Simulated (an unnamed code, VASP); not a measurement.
## One calculation of Ti, two programs

The input INCAR:

```
PREC = Accurate
ENCUT = 520
EDIFF = 1E-6
ISMEAR = 0
SIGMA = 0.15
LREAL = F
LASPH = T
NELM = 80
ALGO = Fast
ISIF = 2
LWAVE = F
LCHARG = F
NBANDS = 32
```

File KPOINTS:

```
Automatic mesh
0
Gamma
  17 17 5
```

File POSCAR:

```
Ti
1.0
   -1.5825035764      1.5825035764     -1.5825035764
   -1.5825035764     -1.5825035764      1.5825035764
   -1.0550023843      5.8025131134      6.8575154976
Ti
4
Direct
   -0.1458333333     -0.4375000000      0.8750000000
    0.4791666667      0.4375000000      0.1250000000
   -0.0625000000     -0.1875000000      0.3750000000
    0.3958333333      0.1875000000      0.6250000000
```

Input for the unnamed code:

```yaml
crystal:
  lattice:
    - [-1.5825035764, 1.5825035764, -1.5825035764]
    - [-1.5825035764, -1.5825035764, 1.5825035764]
    - [-1.0550023843, 5.8025131134, 6.8575154976]
  atoms:
    - { symbol: Ti, position: [-0.1458333333, -0.4375, 0.875] }
    - { symbol: Ti, position: [0.4791666667, 0.4375, 0.125] }
    - { symbol: Ti, position: [-0.0625, -0.1875, 0.375] }
    - { symbol: Ti, position: [0.3958333333, 0.1875, 0.625] }
basis:
  ecutwfc: 520.0
kpoints:
  mp_grid: { grid: [17, 17, 5] }
hamiltonian:
  xc: lda
  pseudopotentials: { kind: paw, paw: { folder: soft_1 } }
scf:
  occupations: { method: gaussian, width: 0.15 }
output:
  forces: true
  stress: true
  eigenvalues: true
```

Alike in both runs: task single point; functional LDA; k mesh 17 × 17 × 5; occupations gaussian, width 0.15 eV; no spin polarisation.

```csv
,VASP,unnamed code
version,VASP 6.6.1,unnamed code
potentials or method,"VASP PAW LDA potentials, release 64 (Ti_sv)","scalar-relativistic, plane waves, PAW"
plane-wave cutoff (eV),520,520
valence electrons in the cell,48,48
```

The unnamed code gave:

| Item | Value |
| --- | --- |
| gap on the k mesh at the Fermi level (eV) | none |
| pressure (GPa) | 0.0 |
| traceless stress, the component that is largest in VASP (GPa) | -2.86 |
| rms of the force components (eV/Å) | 0.277 |

Problem. Which values does VASP return?

Solution. gap on the k mesh at the Fermi level (eV): none; pressure (GPa): -0.1; traceless stress, the component that is largest in VASP (GPa): -2.87; rms of the force components (eV/Å): 0.285.

The unnamed code warns that its potentials were made for another functional, while VASP's fit it. LDA's correlation is that of Perdew and Zunger in VASP and of Perdew and Wang (1992) in the unnamed code. Atom by atom the forces differ by 0.009 eV/Å (rms over components). A gap of «none» marks a metal or a gap that the smearing closes.

How long it took:

- unnamed code: 84 s of wall time on 2 threads of an Arm Neoverse N1, started by `dft run input.yaml --threads 2 --pin off --max-ram 4096MiB --backend cpu --events-out ev --progress --plain --runs-dir out`.

Each run was timed once on a shared host, so it is rough. A time includes anything else that the run computed. The unnamed code was a development build. These times show the scale of the cost.
